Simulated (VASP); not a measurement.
A run of VASP 6.6.1:

The input INCAR:

```
SYSTEM = P2C3
  PREC = Accurate
  ENCUT = 600
  EDIFF = 1E-7
  ISMEAR = 0
  SIGMA = 0.1
  LREAL = .FALSE.
  LASPH = .TRUE.
  NELM = 120
  ALGO = Normal
  ISIF = 3
  LWAVE = .FALSE.
  LCHARG = .FALSE.
  GGA = PE
  IBRION = 2
  NSW = 100
  EDIFFG = -0.01
  GGA_COMPAT = .FALSE.
  NELMIN = 4
```

File KPOINTS:

```
Automatic mesh
0
G
  12 12 6
  0 0 0
```

POSCAR

```
P2C3
1.0
    2.8889925581      0.0000000000      0.0000000000
   -1.4444962791      2.5019409467      0.0000000000
    0.0000000000      0.0000000000      6.5772733277
P C
2 3
Direct
    0.3333333333      0.6666666667      0.2146545627
    0.6666666667      0.3333333333      0.7853454373
    0.3333333333      0.6666666667      0.6756924169
    0.6666666667      0.3333333333      0.3243075831
    0.0000000000      0.0000000000      0.0000000000
```

Potentials or basis: VASP PAW PBE potentials, release 64 (P, C).

Run with:

```bash
$ cat potpaw_PBE.64/P/POTCAR potpaw_PBE.64/C/POTCAR > POTCAR
$ mpirun -np 1 vasp_std > vasp.out
```

Hardware: 1 thread of Intel Xeon 8259CL (shared host).

How long does it take, and how much memory?

Wall time 5 min on 1 thread of Intel Xeon 8259CL, on a shared host, peak memory 0.23 GiB. Counts: scf iterations 83, k points 100, ion steps 11.
